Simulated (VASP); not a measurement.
# TiO2 (C2/c) in VASP: further runs

The runs below take TiO2 through single point, with LDA, PBEsol, PBE.

All numbers are computed with VASP 6.6.1; they aren't measurements. Logs are shortened: lines on timing, memory, paths and dates and some standing lists are left out, and cuts for length are marked.

## 1. The cell of the first run

The typed cell holds 6 atoms: a = 3.739 Å, b = 3.739 Å, c = 5.417 Å, α = 110.18°, β = 110.18°, γ = 90.00°.

## 2. Single point, LDA

The input, INCAR:

```
PREC = Accurate ; ENCUT = 600
EDIFF = 1E-6 ; ISMEAR = 0
SIGMA = 0.02 ; LREAL = F
LASPH = T ; NELM = 120
ALGO = Normal ; ISIF = 2
LWAVE = F ; LCHARG = T
LELF = T ; LVHAR = T
NBANDS = 33 ; GGA_COMPAT = F
```

The input, KPOINTS:

```
Automatic mesh
0
Gamma
  8 8 6
```

The input, POSCAR:

```
TiO2
1.0
    2.6439642272     -2.6440312991     -0.0195282866
    2.6439642272      2.6440312991     -0.0195282866
   -2.6077395396      0.0000000000      4.7477558007
Ti O
2 4
Direct
    0.1250628099      0.8749371901      0.2500000000
    0.8749371901      0.1250628099      0.7500000000
    0.3329034485      0.0830991061      0.6659086338
    0.6670965515      0.9169008939      0.3340913662
    0.9169008939      0.6670965515      0.8340913662
    0.0830991061      0.3329034485      0.1659086338
```

Potentials or basis: VASP PAW LDA potentials, release 64 (Ti_sv, O).

On the command line:

```console
> cat potpaw_LDA.64/Ti_sv/POTCAR potpaw_LDA.64/O/POTCAR > POTCAR
> mpirun -np 1 vasp_std > vasp.out
```

OUTCAR:

```text
PREC = Accurate
   ENCUT = 600
   EDIFF = 1E-6
   ISMEAR = 0
   LREAL = F
   LASPH = T
   NELM = 120
   ISIF = 2

 ion  position               nearest neighbor table
   1  0.125  0.875  0.250-   4 1.91   6 1.91   4 1.91   6 1.91   3 1.97   5 1.97
   2  0.875  0.125  0.750-   3 1.91   5 1.91   5 1.91   3 1.91   6 1.97   4 1.97
   3  0.333  0.083  0.666-   2 1.91   2 1.91   1 1.97
   4  0.667  0.917  0.334-   1 1.91   1 1.91   2 1.97
   5  0.917  0.667  0.834-   2 1.91   2 1.91   1 1.97
   6  0.083  0.333  0.166-   1 1.91   1 1.91   2 1.97

  LATTYP: Found a base centered monoclinic cell.
 ALAT       =     5.2880726881
 B/A-ratio  =     0.9999980919
 C/A-ratio  =     1.0243389118
 COS(beta)  =    -0.4878793292

  Lattice vectors:

 A1 = (   2.6439642272,  -2.6440312991,  -0.0195282866)
 A2 = (   2.6439642272,   2.6440312991,  -0.0195282866)
 A3 = (  -2.6077395396,   0.0000000000,   4.7477558007)

Analysis of symmetry for initial positions (statically):
=====================================================================
 Subroutine PRICEL returns:
 Original cell was already a primitive cell.

 Routine SETGRP: Setting up the symmetry group for a
 base centered monoclinic supercell.

 Subroutine GETGRP returns: Found  4 space group operations
 (whereof  2 operations were pure point group operations)
 out of a pool of  4 trial point group operations.

The static configuration has the point symmetry S_2 .
 The point group associated with its full space group is C_2h.

Analysis of symmetry for dynamics (positions and initial velocities):
=====================================================================
 Subroutine PRICEL returns:
 Original cell was already a primitive cell.

 Routine SETGRP: Setting up the symmetry group for a
 base centered monoclinic supercell.

 Subroutine GETGRP returns: Found  4 space group operations
 (whereof  2 operations were pure point group operations)
 out of a pool of  4 trial point group operations.

The dynamic configuration has the point symmetry S_2 .
 The point group associated with its full space group is C_2h.

 Subroutine INISYM returns: Found  4 space group operations
 (whereof  2 operations are pure point group operations),
 and found     1 'primitive' translations

----------------------------------------------------------------------------------------

                                     Primitive cell

  volume of cell :      66.1112

  direct lattice vectors                    reciprocal lattice vectors
     2.643964227 -2.644031299 -0.019528287     0.189880279 -0.189105174  0.104293130
     2.643964227  2.644031299 -0.019528287     0.189880279  0.189105174  0.104293130
    -2.607739540  0.000000000  4.747755801     0.001562017  0.000000000  0.211483778

  length of vectors
     3.739228490  3.739228490  5.416778623     0.287562766  0.287562766  0.211489546

  position of ions in fractional coordinates (direct lattice)
     0.125062810  0.874937190  0.250000000
     0.874937190  0.125062810  0.750000000
     0.332903448  0.083099106  0.665908634
     0.667096552  0.916900894  0.334091366
     0.916900894  0.667096552  0.834091366
     0.083099106  0.332903448  0.165908634

  ion indices of the primitive-cell ions
   primitive index   ion index
                 1           1
                 2           2
                 3           3
                 4           4
                 5           5
                 6           6

----------------------------------------------------------------------------------------

 KPOINTS: Automatic mesh

Automatic generation of k-mesh.
 Grid dimensions read from file:
 generate k-points for:    8    8    6

 Generating k-lattice:

  Cartesian coordinates                     Fractional coordinates (reciprocal lattice)
     0.023735035 -0.023638147  0.013036641     0.125000000 -0.000000000  0.000000000
     0.023735035  0.023638147  0.013036641    -0.000000000  0.125000000  0.000000000
     0.000260336  0.000000000  0.035247296     0.000000000  0.000000000  0.166666667

  Length of vectors
     0.035945346  0.035945346  0.035248258

  Shift w.r.t. Gamma in fractional coordinates (k-lattice)
     0.000000000  0.000000000  0.000000000

 Subroutine IBZKPT returns following result:
 ===========================================

 Found    114 irreducible k-points:

 Following reciprocal coordinates:
            Coordinates               Weight
  0.000000  0.000000  0.000000      1.000000
  0.125000 -0.000000  0.000000      4.000000
  0.250000 -0.000000  0.000000      4.000000
  0.375000 -0.000000  0.000000      4.000000
  0.500000 -0.000000  0.000000      2.000000
  0.125000  0.125000  0.000000      2.000000
[... 16 lines left out ...]
  0.125000 -0.000000  0.166667      4.000000
  0.250000 -0.000000  0.166667      4.000000
 [... further k-points ...]
   k-points           NKPTS =    114   k-points in BZ     NKDIM =    114   number of bands    NBANDS=     33
[... 49 lines left out ...]
 Gauss-broadening in eV      SIGMA  =   0.02
  energy-cutoff  :      600.00
  volume of cell :       66.11
 maximum number of plane-waves:      2258
 NGX is ok and might be reduce to    30

 number of electron      48.0000008 magnetization

 Free energy of the ion-electron system (eV)
  ---------------------------------------------------
  ext. energy  EPLUGINS =         0.00000000
  ---------------------------------------------------
  free energy    TOTEN  =       -58.84508803 eV

  energy without entropy =      -58.84508803  energy(sigma->0) =      -58.84508803

 E-fermi :   3.4805     XC(G=0): -11.4956

 val. band max:        3.3351485689   @ k =  -0.3750   0.3750   0.0000
 cond. band min:       5.4422621541   @ k =   0.0000   0.0000   0.0000
 fundamental gap:      2.1071135852
 Fermi energy:         3.4805390863

 k-point     1 :       0.0000    0.0000    0.0000
  band No.  band energies     occupation
      1     -52.1707      2.00000
      2     -52.0970      2.00000
      3     -29.0984      2.00000
      4     -28.8201      2.00000
      5     -28.8201      2.00000
      6     -28.7372      2.00000
[... 25 lines left out ...]
     32       8.9954      0.00000
     33       9.4538      0.00000

 k-point     2 :       0.1250   -0.0000    0.0000
  band No.  band energies     occupation
      1     -52.1682      2.00000
      2     -52.0986      2.00000
      3     -29.0933      2.00000
      4     -28.8434      2.00000
      5     -28.8218      2.00000
      6     -28.7470      2.00000
[... 25 lines left out ...]
     32       9.1291      0.00000
     33       9.4143      0.00000

 k-point     3 :       0.2500   -0.0000    0.0000
  band No.  band energies     occupation
      1     -52.1615      2.00000
      2     -52.1032      2.00000
      3     -29.0816      2.00000
      4     -28.8973      2.00000
      5     -28.8254      2.00000
      6     -28.7665      2.00000
[... 25 lines left out ...]
     32       9.5102      0.00000
     33       9.8991      0.00000

 k-point     4 :       0.3750   -0.0000    0.0000
  band No.  band energies     occupation
      1     -52.1535      2.00000
      2     -52.1093      2.00000
      3     -29.0701      2.00000
      4     -28.9511      2.00000
      5     -28.8286      2.00000
      6     -28.7784      2.00000
[... 25 lines left out ...]
     32       9.6938      0.00000
     33      10.1210      0.00000

 k-point     5 :       0.5000   -0.0000    0.0000
  band No.  band energies     occupation
      1     -52.1493      2.00000
      2     -52.1125      2.00000
      3     -29.0643      2.00000
      4     -28.9749      2.00000
      5     -28.8298      2.00000
      6     -28.7801      2.00000
[... 604 lines left out ...]
 k-point    22 :       0.0000    0.0000    0.1667
  band No.  band energies     occupation
      1     -52.1658      2.00000
      2     -52.1019      2.00000
      3     -29.0685      2.00000
      4     -28.8286      2.00000
      5     -28.8286      2.00000
      6     -28.7286      2.00000
[... 25 lines left out ...]
     32       8.9372      0.00000
     33       9.0228      0.00000

 k-point    23 :       0.1250   -0.0000    0.1667
  band No.  band energies     occupation
      1     -52.1601      2.00000
      2     -52.1068      2.00000
      3     -29.0450      2.00000
      4     -28.8583      2.00000
      5     -28.8333      2.00000
      6     -28.7368      2.00000
[... 25 lines left out ...]
     32       9.2597      0.00000
     33       9.3371      0.00000

 k-point    24 :       0.2500   -0.0000    0.1667
  band No.  band energies     occupation
      1     -52.1521      2.00000
      2     -52.1128      2.00000
      3     -29.0297      2.00000
      4     -28.9156      2.00000
      5     -28.8353      2.00000
      6     -28.7617      2.00000
[... 25 lines left out ...]
     32       9.5909      0.00000
     33       9.7261      0.00000

 [... further k-points ...]
[... 5 lines left out ...]
  --------------------------------------------------------------------------------------
  -------------------------------------------------------------------------------------
  Total        0.4264612      0.4268146      0.4200163      0.0000000      0.0000000     -0.0023240
  in kB       10.3351084     10.3436721     10.1789187      0.0000000      0.0000000     -0.0563206
  external PRESSURE =      10.2858998 kB  Pullay stress =       0.0000000 kB

 VOLUME and BASIS-vectors are now :
 -----------------------------------------------------------------------------
  energy-cutoff  :      600.00
  volume of cell :       66.11
      direct lattice vectors                 reciprocal lattice vectors
     2.643964227 -2.644031299 -0.019528287     0.189880279 -0.189105174  0.104293130
     2.643964227  2.644031299 -0.019528287     0.189880279  0.189105174  0.104293130
    -2.607739540  0.000000000  4.747755801     0.001562017  0.000000000  0.211483778

 POSITION                                       TOTAL-FORCE (eV/Angst)
 -----------------------------------------------------------------------------------
      1.99203      1.98269      1.16741        -0.000000     -0.000140     -0.000000
      0.68816     -1.98269      3.54129        -0.000000      0.000140     -0.000000
     -0.63662     -0.66049      3.15345         0.000590     -0.000772      0.034166
      3.31681      0.66049      1.55525        -0.000590      0.000772     -0.034166
      2.01294     -0.66049      3.92913        -0.000590     -0.000772     -0.034166
      0.66725      0.66049      0.77957         0.000590      0.000772      0.034166
 -----------------------------------------------------------------------------------
    total drift:                                0.000000     -0.000000      0.000000

  FREE ENERGIE OF THE ION-ELECTRON SYSTEM (eV)
  ---------------------------------------------------
  free  energy   TOTEN  =       -58.8450880348 eV

  energy  without entropy=      -58.8450880348  energy(sigma->0) =      -58.84508803
```

Run time: 6.5 min. Hardware: 1 thread of Oxide Virtual Turin-like, shared host; peak memory 0.31 GiB.

Results:

```yaml
Free_energy: -58.8451 eV
Pressure: 1.0 GPa
Largest_force: 0.034 eV/Å
Band_gap_on_the_k_mesh: 2.11 eV (least direct gap 2.43 eV)
```

Forces on the atoms (eV/Å):
```
Ti   0.000  0.000  0.000
Ti   0.000  0.000  0.000
O    0.001 -0.001  0.034
O   -0.001  0.001 -0.034
O   -0.001 -0.001 -0.034
O    0.001  0.001  0.034
```

Levels at points of the mesh, in eV from the valence-band top:
```csv
k point,band 20,band 21,band 22,band 23,band 24,band 25,band 26,band 27,band 28,band 29
"(0.00, 0.00, 0.00)",-0.75,-0.73,-0.73,-0.47,-0.47,2.11,2.91,4.14,4.14,4.16
"(0.50, 0.00, 0.00)",-2.06,-2.01,-1.00,-0.78,-0.62,3.32,3.67,3.68,3.79,4.47
"(0.50, 0.50, 0.00)",-2.72,-2.14,-2.14,0.00,0.00,3.44,3.44,3.96,3.96,5.12
"(0.00, 0.00, 0.50)",-1.36,-1.25,-1.25,-0.07,-0.07,2.49,2.49,3.90,3.90,4.41
"(0.50, 0.00, 0.50)",-2.06,-2.01,-1.00,-0.78,-0.61,3.32,3.67,3.68,3.79,4.46
"(0.50, 0.50, 0.50)",-2.72,-2.14,-2.14,0.00,0.00,3.44,3.44,3.96,3.96,5.12
```

A k mesh can miss the band edges.

## 3. Single point, PBEsol

This run uses another cell than the first one, of 11.31 Å³/atom.

The input, INCAR:

```
SYSTEM = TiO2
PREC = Accurate
ENCUT = 600
EDIFF = 1E-6
ISMEAR = 0
SIGMA = 0.02
LREAL = .False.
LASPH = .True.
NELM = 120
ALGO = Normal
ISIF = 2
LWAVE = .False.
LCHARG = .True.
GGA = PS
LELF = .True.
LVHAR = .True.
NBANDS = 33
GGA_COMPAT = .False.
```

The input, KPOINTS:

```
Automatic mesh
0
Gamma
  8 8 6
  0 0 0
```

The input, POSCAR:

```
TiO2
1.0
    2.6654997667     -2.6656060762     -0.0197445573
    2.6654997667      2.6656060762     -0.0197445573
   -2.6290814307      0.0000000000      4.7958991699
Ti O
2 4
Direct
    0.1250416581      0.8749583419      0.2500000000
    0.8749583419      0.1250416581      0.7500000000
    0.3324826810      0.0826425608      0.6650351435
    0.6675173190      0.9173574392      0.3349648565
    0.9173574392      0.6675173190      0.8349648565
    0.0826425608      0.3324826810      0.1650351435
```

Potentials or basis: VASP PAW PBE potentials, release 64 (Ti_sv, O).

On the command line:

```console
> cat potpaw_PBE.64/Ti_sv/POTCAR potpaw_PBE.64/O/POTCAR > POTCAR
> mpirun -np 1 vasp_std > vasp.out
```

Run time: 6.6 min. Hardware: 1 thread of Oxide Virtual Turin-like, shared host; peak memory 0.33 GiB.

Results (log left out):

| Quantity | Value |
| --- | --- |
| Free energy | -56.2258 eV |
| Pressure | 0.5 GPa |
| Largest force | 0.019 eV/Å |
| Band gap on the k mesh | 2.13 eV (least direct gap 2.43 eV) |

Forces on the atoms (eV/Å):
```
Ti   0.000  0.000  0.000
Ti   0.000  0.000  0.000
O    0.000  0.000  0.019
O    0.000  0.000 -0.019
O    0.000  0.000 -0.019
O    0.000  0.000  0.019
```

Stress tensor (GPa, compression positive):
```
 0.48  0.00 -0.01
 0.00  0.48  0.00
-0.01  0.00  0.57
```

Levels at points of the mesh, in eV from the valence-band top:
```
           k point  band 20  band 21  band 22  band 23  band 24  band 25  band 26  band 27  band 28  band 29
(0.00, 0.00, 0.00)    -0.75    -0.74    -0.74    -0.44    -0.44     2.13     2.88     4.07     4.07     4.10
(0.50, 0.00, 0.00)    -1.97    -1.95    -0.93    -0.80    -0.61     3.28     3.61     3.62     3.70     4.37
(0.50, 0.50, 0.00)    -2.64    -2.06    -2.06    -0.01    -0.01     3.37     3.37     3.86     3.87     4.99
(0.00, 0.00, 0.50)    -1.34    -1.23    -1.23    -0.07    -0.07     2.49     2.49     3.83     3.83     4.35
(0.50, 0.00, 0.50)    -1.97    -1.95    -0.93    -0.80    -0.61     3.28     3.61     3.62     3.70     4.37
(0.50, 0.50, 0.50)    -2.64    -2.06    -2.06    -0.01    -0.01     3.37     3.37     3.86     3.86     4.99
```

Caveat: the PAW data sets were made with another functional, which shifts forces and pressure a little. A k mesh can miss the band edges.

## 4. Single point, PBE

This run uses another cell than the first one, of 11.67 Å³/atom.

The input, INCAR:

```
ALGO = Normal
EDIFF = 1E-6
ENCUT = 600
GGA = PE
GGA_COMPAT = F
ISIF = 2
ISMEAR = 0
LASPH = T
LCHARG = T
LELF = T
LREAL = F
LVHAR = T
LWAVE = F
NBANDS = 33
NELM = 120
PREC = Accurate
SIGMA = 0.02
```

The input, KPOINTS:

```
k-points
0
Gamma
  8 8 6
```

The input, POSCAR:

```
TiO2
1.0
    2.6862105774     -2.6862765780     -0.0195705125
    2.6862105774      2.6862765780     -0.0195705125
   -2.6489288281      0.0000000000      4.8690093918
Ti O
2 4
Direct
    0.1251062526      0.8748937474      0.2500000000
    0.8748937474      0.1251062526      0.7500000000
    0.3314176502      0.0816308776      0.6629502466
    0.6685823498      0.9183691224      0.3370497534
    0.9183691224      0.6685823498      0.8370497534
    0.0816308776      0.3314176502      0.1629502466
```

On the command line:

```console
> cat potpaw_PBE.64/Ti_sv/POTCAR potpaw_PBE.64/O/POTCAR > POTCAR
> mpirun -np 1 vasp_std > vasp.out
```

Run time: 5.8 min. Hardware: 1 thread of Oxide Virtual Turin-like, shared host; peak memory 0.34 GiB.

Results (log left out):

```
Free energy            : -53.8733 eV
Pressure               : 0.5 GPa
Largest force          : 0.017 eV/Å
Band gap on the k mesh : 2.14 eV (least direct gap 2.42 eV)
```

Forces on the atoms (eV/Å):
```
Ti   0.000  0.000  0.000
Ti   0.000  0.000  0.000
O    0.000  0.000  0.017
O    0.000  0.000 -0.017
O    0.000  0.000 -0.017
O    0.000  0.000  0.017
```

Levels at points of the mesh, in eV from the valence-band top:
| k point | band 21 | band 22 | band 23 | band 24 | band 25 | band 26 | band 27 | band 28 |
| --- | --- | --- | --- | --- | --- | --- | --- | --- |
| (0.00, 0.00, 0.00) | -0.77 | -0.76 | -0.39 | -0.39 | 2.14 | 2.80 | 3.99 | 3.99 |
| (0.50, 0.00, 0.00) | -1.85 | -0.85 | -0.82 | -0.61 | 3.21 | 3.48 | 3.54 | 3.55 |
| (0.50, 0.50, 0.00) | -1.95 | -1.95 | -0.02 | -0.02 | 3.24 | 3.24 | 3.71 | 3.71 |
| (0.00, 0.00, 0.50) | -1.21 | -1.21 | -0.07 | -0.07 | 2.46 | 2.46 | 3.72 | 3.72 |
| (0.50, 0.00, 0.50) | -1.85 | -0.85 | -0.82 | -0.61 | 3.21 | 3.48 | 3.54 | 3.55 |
| (0.50, 0.50, 0.50) | -1.95 | -1.95 | -0.02 | -0.02 | 3.24 | 3.24 | 3.71 | 3.71 |

A k mesh can miss the band edges.

## 5. Summary

| level | potentials or basis | cell | gap on the mesh (eV) | pressure (GPa) | largest force (eV/Å) |
| --- | --- | --- | --- | --- | --- |
| LDA | VASP PAW LDA potentials, release 64 (Ti_sv, O) | a = 3.739, b = 3.739, c = 5.417 Å, angles 110.2, 110.2, 90.0°, 6 atoms, atomic positions A | 2.11 | 1.0 | 0.03 |
| PBEsol | VASP PAW PBE potentials, release 64 (Ti_sv, O) | a = 3.770, b = 3.770, c = 5.469 Å, angles 110.2, 110.2, 90.0°, 6 atoms, atomic positions B | 2.13 | 0.5 | 0.02 |
| PBE | VASP PAW PBE potentials, release 64 (Ti_sv, O) | a = 3.799, b = 3.799, c = 5.543 Å, angles 110.0, 110.0, 90.0°, 6 atoms, atomic positions C | 2.14 | 0.5 | 0.02 |

Alike in all rows: task single point; no spin polarisation; k mesh 8 × 8 × 6; cutoff (eV) 600; smearing gaussian 0.02 eV.

Caveats: the PAW data sets were made with another functional, which shifts forces and pressure a little (at least some runs).

Total energies depend on the potentials used, so only differences within one code and one set of settings carry meaning.
